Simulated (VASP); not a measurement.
# Ba2SrTi3O9 (an interface model) in VASP: single point with PBEsol

Aim: the single point of Ba2SrTi3O9 (an interface model) with PBEsol.

All numbers are computed with VASP 6.6.1; they aren't measurements. Logs are shortened: lines on timing, memory, paths and dates and some standing lists are left out, and cuts for length are marked.

## (1) The cell of the first run

The cell holds layers of an interface, 15 atoms: a = 3.891 Å, b = 3.891 Å, c = 11.950 Å, α = 90.00°, β = 90.00°, γ = 90.00°.

## (2) Single point, PBEsol

File INCAR:

```
SYSTEM = Ba2SrTi3O9
ALGO = Normal
EDIFF = 1E-6
ENCUT = 520
GGA = PS
GGA_COMPAT = .FALSE.
ISIF = 2
ISMEAR = -1
LASPH = .TRUE.
LCHARG = .FALSE.
LREAL = .FALSE.
LWAVE = .FALSE.
NBANDS = 73
NELM = 120
PREC = Accurate
SIGMA = 0.05
```

File KPOINTS:

```
k-points
0
G
  5 5 1
  0 0 0
```

File POSCAR:

```
Ba2SrTi3O9
1.0
    3.8914100000      0.0000000000      0.0000000000
    0.0000000000      3.8914100000      0.0000000000
    0.0000000000      0.0000000000     11.9500300000
Sr Ba Ti O
1 2 3 9
Direct
    0.0000000000      0.0000000000      0.0000000000
    0.0000000000      0.0000000000      0.3256400000
    0.0000000000      0.0000000000      0.6628200000
    0.5000000000      0.5000000000      0.1628200000
    0.5000000000      0.5000000000      0.4942300000
    0.5000000000      0.5000000000      0.8314100000
    0.5000000000      0.5000000000      0.0000000000
    0.5000000000      0.5000000000      0.3256400000
    0.5000000000      0.5000000000      0.6628200000
    0.0000000000      0.5000000000      0.1628200000
    0.0000000000      0.5000000000      0.4942300000
    0.0000000000      0.5000000000      0.8314100000
    0.5000000000      0.0000000000      0.1628200000
    0.5000000000      0.0000000000      0.4942300000
    0.5000000000      0.0000000000      0.8314100000
```

Potentials or basis: VASP PAW PBE potentials, release 64 (Sr_sv, Ba_sv, Ti_sv, O).

Started as:

```
> cat potpaw_PBE.64/Sr_sv/POTCAR potpaw_PBE.64/Ba_sv/POTCAR potpaw_PBE.64/Ti_sv/POTCAR potpaw_PBE.64/O/POTCAR > POTCAR
> mpirun -np 1 vasp_std > vasp.out
```

OUTCAR:

```text
SYSTEM = Ba2SrTi3O9
   EDIFF = 1E-6
   ENCUT = 520
   GGA = PS
   ISIF = 2
   ISMEAR = -1
   LASPH = .TRUE.
   LREAL = .FALSE.
   NELM = 120
   PREC = Accurate

 ion  position               nearest neighbor table
   1  0.000  0.000  0.000-  10 2.75  13 2.75  10 2.75  13 2.75   7 2.75   7 2.75   7 2.75   7 2.75
                            12 2.80  15 2.80  15 2.80  12 2.80   4 3.37   4 3.37   4 3.37   4 3.37
   2  0.000  0.000  0.326-  10 2.75  13 2.75  10 2.75  13 2.75   8 2.75   8 2.75   8 2.75   8 2.75
                            11 2.80  14 2.80  14 2.80  11 2.80   4 3.37   4 3.37   4 3.37   4 3.37
   3  0.000  0.000  0.663-   9 2.75   9 2.75   9 2.75   9 2.75  11 2.80  14 2.80  14 2.80  11 2.80
                            12 2.80  15 2.80  15 2.80  12 2.80   5 3.41   5 3.41   5 3.41   5 3.41
   4  0.500  0.500  0.163-   8 1.95   7 1.95  10 1.95  13 1.95  13 1.95  10 1.95   2 3.37   2 3.37
                             2 3.37   2 3.37   1 3.37   1 3.37   1 3.37   1 3.37
   5  0.500  0.500  0.494-  11 1.95  14 1.95  14 1.95  11 1.95   9 2.01   8 2.01   3 3.41   3 3.41
                             3 3.41   3 3.41   2 3.41   2 3.41   2 3.41   2 3.41
   6  0.500  0.500  0.831-  12 1.95  15 1.95  15 1.95  12 1.95   7 2.01   9 2.01   1 3.41   3 3.41
                             1 3.41   1 3.41   3 3.41   3 3.41   1 3.41   3 3.41
   7  0.500  0.500  0.000-   4 1.95   6 2.01   1 2.75   1 2.75   1 2.75   1 2.75
   8  0.500  0.500  0.326-   4 1.95   5 2.01   2 2.75   2 2.75   2 2.75   2 2.75
   9  0.500  0.500  0.663-   5 2.01   6 2.01   3 2.75   3 2.75   3 2.75   3 2.75
  10  0.000  0.500  0.163-   4 1.95   4 1.95   2 2.75   2 2.75   1 2.75   1 2.75
  11  0.000  0.500  0.494-   5 1.95   5 1.95   3 2.80   3 2.80   2 2.80   2 2.80
  12  0.000  0.500  0.831-   6 1.95   6 1.95   1 2.80   1 2.80   3 2.80   3 2.80
  13  0.500  0.000  0.163-   4 1.95   4 1.95   2 2.75   2 2.75   1 2.75   1 2.75
  14  0.500  0.000  0.494-   5 1.95   5 1.95   3 2.80   3 2.80   2 2.80   2 2.80
  15  0.500  0.000  0.831-   6 1.95   6 1.95   1 2.80   3 2.80   1 2.80   3 2.80

  LATTYP: Found a simple tetragonal cell.
 ALAT       =     3.8914100000
 C/A-ratio  =     3.0708740534

  Lattice vectors:

 A1 = (   3.8914100000,   0.0000000000,   0.0000000000)
 A2 = (   0.0000000000,   3.8914100000,   0.0000000000)
 A3 = (   0.0000000000,   0.0000000000,  11.9500300000)

Analysis of symmetry for initial positions (statically):
=====================================================================
 Subroutine PRICEL returns:
 Original cell was already a primitive cell.

 Routine SETGRP: Setting up the symmetry group for a
 simple tetragonal supercell.

 Subroutine GETGRP returns: Found  8 space group operations
 (whereof  8 operations were pure point group operations)
 out of a pool of 16 trial point group operations.

The static configuration has the point symmetry C_4v.

Analysis of symmetry for dynamics (positions and initial velocities):
=====================================================================
 Subroutine PRICEL returns:
 Original cell was already a primitive cell.

 Routine SETGRP: Setting up the symmetry group for a
 simple tetragonal supercell.

 Subroutine GETGRP returns: Found  8 space group operations
 (whereof  8 operations were pure point group operations)
 out of a pool of 16 trial point group operations.

The dynamic configuration has the point symmetry C_4v.

 Subroutine INISYM returns: Found  8 space group operations
 (whereof  8 operations are pure point group operations),
 and found     1 'primitive' translations

----------------------------------------------------------------------------------------

                                     Primitive cell

  volume of cell :     180.9602

  direct lattice vectors                    reciprocal lattice vectors
     3.891410000  0.000000000  0.000000000     0.256976263  0.000000000  0.000000000
     0.000000000  3.891410000  0.000000000     0.000000000  0.256976263  0.000000000
     0.000000000  0.000000000 11.950030000     0.000000000  0.000000000  0.083681798

  length of vectors
     3.891410000  3.891410000 11.950030000     0.256976263  0.256976263  0.083681798

[... 46 lines left out ...]
     0.051395253  0.000000000  0.000000000     0.200000000  0.000000000  0.000000000
     0.000000000  0.051395253  0.000000000     0.000000000  0.200000000  0.000000000
     0.000000000  0.000000000  0.083681798     0.000000000  0.000000000  1.000000000

  Length of vectors
     0.051395253  0.051395253  0.083681798

  Shift w.r.t. Gamma in fractional coordinates (k-lattice)
     0.000000000  0.000000000  0.000000000

 Subroutine IBZKPT returns following result:
 ===========================================

 Found      6 irreducible k-points:

 Following reciprocal coordinates:
            Coordinates               Weight
  0.000000  0.000000  0.000000      1.000000
  0.200000  0.000000  0.000000      4.000000
  0.400000  0.000000  0.000000      4.000000
  0.200000  0.200000  0.000000      4.000000
  0.400000  0.200000  0.000000      8.000000
  0.400000  0.400000  0.000000      4.000000
   k-points           NKPTS =      6   k-points in BZ     NKDIM =      6   number of bands    NBANDS=     73
   number of dos      NEDOS =    301   number of ions     NIONS =     15
   total plane-waves  NPLWV =  81000
   dimension x,y,z NGX =    30 NGY =   30 NGZ =   90
   dimension x,y,z NGXF=    60 NGYF=   60 NGZF=  180
   ions per type =               1   2   3   9
   NGX,Y,Z   is equivalent  to a cutoff of  12.82, 12.82, 12.52 a.u.
   NGXF,Y,Z  is equivalent  to a cutoff of  25.63, 25.63, 25.04 a.u.
 SYSTEM =  Ba2SrTi3O9
   PREC   = accura    normal or accurate (medium, high low for compatibility)
   ISTART =      0    job   : 0-new  1-cont  2-samecut
   ICHARG =      2    charge: 1-file 2-atom 10-const
   ISPIN  =      1    spin polarized calculation?
   LNONCOLLINEAR =      F non collinear calculations
   LSORBIT =      F    spin-orbit coupling
   LASPH  =      T    aspherical Exc in radial PAW
   ENCUT  =  520.0 eV  38.22 Ry    6.18 a.u.   7.24  7.24 22.22*2*pi/ulx,y,z
   NELM   =    120;   NELMIN=  2; NELMDL= -5     # of ELM steps
   EDIFF  = 0.1E-05   stopping-criterion for ELM
   LREAL  =      F    real-space projection
   EDIFFG = 0.1E-04   stopping-criterion for IOM
   NSW    =      0    number of steps for IOM
   IBRION =     -1    ionic relax: 0-MD 1-quasi-New 2-CG
   NFREE  =      0    steps in history (QN), initial steepest desc. (CG)
   ISIF   =      2    stress and relaxation
   ISYM   =      2    0-nonsym 1-usesym 2-fastsym
   POTIM  = 0.5000    time-step for ionic-motion
   TEBEG  =    0.0;   TEEND  =   0.0 temperature during run
   PSTRESS=    0.0 pullay stress
   NELECT =     120.0000    total number of electrons
   NUPDOWN=      -1.0000    fix difference up-down
   EMIN   =  10.00;   EMAX   =-10.00  energy-range for DOS
   EFERMI =   0.00;   METHOD = LEGACY
   ISMEAR =    -1;   SIGMA  =   0.05  broadening in eV -4-tet -1-fermi 0-gaus
   EFERMI_NEDOS =   21; number of points for ismear=-14 and -15
   IALGO  =     38    algorithm
   IMIX   =      4    mixing-type and parameters
     AMIX     =   0.40;   BMIX     =  1.00
     AMIX_MAG =   1.60;   BMIX_MAG =  1.00
  volume/ion in A,a.u.               =      12.06        81.41
  Fermi-wavevector in a.u.,A,eV,Ry     =   1.427603  2.697779 27.729375  2.038052
  Thomas-Fermi vector in A             =   2.547755
   LORBIT       =      0    0 simple, 1 ext, 2 COOP (PROOUT), +10 PAW based schemes
   GGA     = PS    functional components
   LHFCALC =     F    Hartree Fock is set to
   AEXX    =    0.0000 exact exchange contribution
   IVDW    =     0    specifies the selected vdW correction
   LEPSILON=     F    determine dielectric tensor
   LRPA    =     F    only Hartree local field effects (RPA)
 non-spin polarized calculation
  energy-cutoff  :      520.00
  volume of cell :      180.96
 maximum number of plane-waves:      4883
 NGX is ok and might be reduce to    30

 number of electron     120.0000035 magnetization

 Free energy of the ion-electron system (eV)
  ---------------------------------------------------
  ext. energy  EPLUGINS =         0.00000000
  ---------------------------------------------------
  free energy    TOTEN  =      -125.64334778 eV

  energy without entropy =     -125.64334778  energy(sigma->0) =     -125.64334778

 E-fermi :   4.9294     XC(G=0): -11.7188

 val. band max:        3.9593466582   @ k =   0.4000   0.4000   0.0000
 cond. band min:       5.8522958062   @ k =   0.0000   0.0000   0.0000
 fundamental gap:      1.8929491479
 Fermi energy:         4.9293876481

 k-point     1 :       0.0000    0.0000    0.0000
  band No.  band energies     occupation
      1     -52.1646      2.00000
      2     -52.1439      2.00000
      3     -51.9594      2.00000
      4     -28.5737      2.00000
      5     -28.5209      2.00000
      6     -28.5209      2.00000
[... 439 lines left out ...]
     71      11.0907      0.00000
     72      11.3899      0.00000
 [bands above 72 left out]

------------------------ aborting loop because EDIFF is reached ----------------------------------------

  FORCE on cell =-STRESS in cart. coord.  units (eV):
  Direction    XX          YY          ZZ          XY          YZ          ZX
  --------------------------------------------------------------------------------------
  -------------------------------------------------------------------------------------
  Total        7.9687420      7.9687420      2.3649301      0.0000000      0.0000000      0.0000000
  in kB       70.5533065     70.5533065     20.9385171      0.0000000      0.0000000      0.0000000
  external PRESSURE =      54.0150434 kB  Pullay stress =       0.0000000 kB

 VOLUME and BASIS-vectors are now :
 -----------------------------------------------------------------------------
  energy-cutoff  :      520.00
  volume of cell :      180.96
      direct lattice vectors                 reciprocal lattice vectors
     3.891410000  0.000000000  0.000000000     0.256976263  0.000000000  0.000000000
     0.000000000  3.891410000  0.000000000     0.000000000  0.256976263  0.000000000
     0.000000000  0.000000000 11.950030000     0.000000000  0.000000000  0.083681798

 POSITION                                       TOTAL-FORCE (eV/Angst)
 -----------------------------------------------------------------------------------
      0.00000      0.00000      0.00000        -0.000000     -0.000000     -0.113264
      0.00000      0.00000      3.89141        -0.000000     -0.000000      0.249422
      0.00000      0.00000      7.92072         0.000000     -0.000000      0.035419
      1.94571      1.94571      1.94570        -0.000000      0.000000     -0.339432
      1.94571      1.94571      5.90606        -0.000000     -0.000000      0.083905
      1.94571      1.94571      9.93537        -0.000000     -0.000000      0.239492
      1.94571      1.94571      0.00000        -0.000000      0.000000     -0.765725
      1.94571      1.94571      3.89141        -0.000000      0.000000      0.707922
      1.94571      1.94571      7.92072        -0.000000     -0.000000      0.015041
      0.00000      1.94571      1.94570         0.000000      0.000000     -0.420341
      0.00000      1.94571      5.90606         0.000000     -0.000000      0.007637
      0.00000      1.94571      9.93537         0.000000     -0.000000      0.356313
      1.94571      0.00000      1.94570        -0.000000     -0.000000     -0.420341
      1.94571      0.00000      5.90606        -0.000000     -0.000000      0.007637
      1.94571      0.00000      9.93537        -0.000000     -0.000000      0.356313
 -----------------------------------------------------------------------------------
    total drift:                                0.000000      0.000000      0.000091

  FREE ENERGIE OF THE ION-ELECTRON SYSTEM (eV)
  ---------------------------------------------------
  free  energy   TOTEN  =      -125.6433477838 eV

  energy  without entropy=     -125.6433477779  energy(sigma->0) =     -125.64334778
```

Wall time 2.4 min (1 thread of Intel Xeon (Emerald Rapids), shared host); peak memory 0.31 GiB.

What came out:

```
Free energy            : -125.6433 eV
Pressure               : 5.4 GPa
Largest force          : 0.766 eV/Å
Band gap on the k mesh : 1.89 eV (least direct gap 1.92 eV)
```

Forces on the atoms (eV/Å):
```
Sr   0.000  0.000 -0.113
Ba   0.000  0.000  0.249
Ba   0.000  0.000  0.035
Ti   0.000  0.000 -0.339
Ti   0.000  0.000  0.084
Ti   0.000  0.000  0.239
O    0.000  0.000 -0.766
O    0.000  0.000  0.708
O    0.000  0.000  0.015
O    0.000  0.000 -0.420
O    0.000  0.000  0.008
O    0.000  0.000  0.356
O    0.000  0.000 -0.420
O    0.000  0.000  0.008
O    0.000  0.000  0.356
```

Stress tensor (GPa, compression positive):
```
7.06 0.00 0.00
0.00 7.06 0.00
0.00 0.00 2.09
```

Caveat: the k points lie up to 0.53 Å⁻¹ apart; the PAW data sets were made with another functional, which shifts forces and pressure a little; spin-orbit coupling is left out, which moves the levels of the heavy elements.
